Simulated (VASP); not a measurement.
A run of VASP 6.6.1:

File POSCAR:

```
Te
1.0
   -2.1463230000      2.1463230000      1.7706480000
    2.1463230000     -2.1463230000      1.7706480000
    2.1463230000      2.1463230000     -1.7706480000
Te
1
Direct
    0.0000000000      0.0000000000      0.0000000000
```

The input INCAR.step1:

```
ALGO = Normal
EDIFF = 1E-5
ENCUT = 550
GGA = PE
GGA_COMPAT = False
ISMEAR = -1
LASPH = True
LCHARG = False
LREAL = False
LWAVE = True
NBANDS = 9
NELM = 120
PREC = Accurate
SIGMA = 0.1
```

The input INCAR.step2:

```
ALGO = Normal
EDIFF = 1E-6
ENCUT = 550
GGA_COMPAT = False
ISIF = 2
ISMEAR = -1
ISTART = 1
LASPH = True
LCHARG = False
LMIXTAU = True
LREAL = False
LWAVE = False
METAGGA = R2SCAN
NBANDS = 9
NELM = 120
PREC = Accurate
SIGMA = 0.1
```

The input KPOINTS:

```
k-points
0
Gamma
  12 12 12
```

Potentials or basis: VASP PAW PBE potentials, release 64 (Te).

The run is started by

```sh
$ cat potpaw_PBE.64/Te/POTCAR > POTCAR
$ cp INCAR.step1 INCAR
$ mpirun -np 1 vasp_std > vasp.out
$ cp INCAR.step2 INCAR
$ mpirun -np 1 vasp_std > vasp.out
```

Hardware: 1 thread of Intel Xeon 8481C, with other jobs on the host.

Problem. Estimate the wall time of this run.

Solution. It took 4.3 min on 1 thread of Intel Xeon 8481C (shared host), peak memory 0.19 GiB. Counts: k points 163.
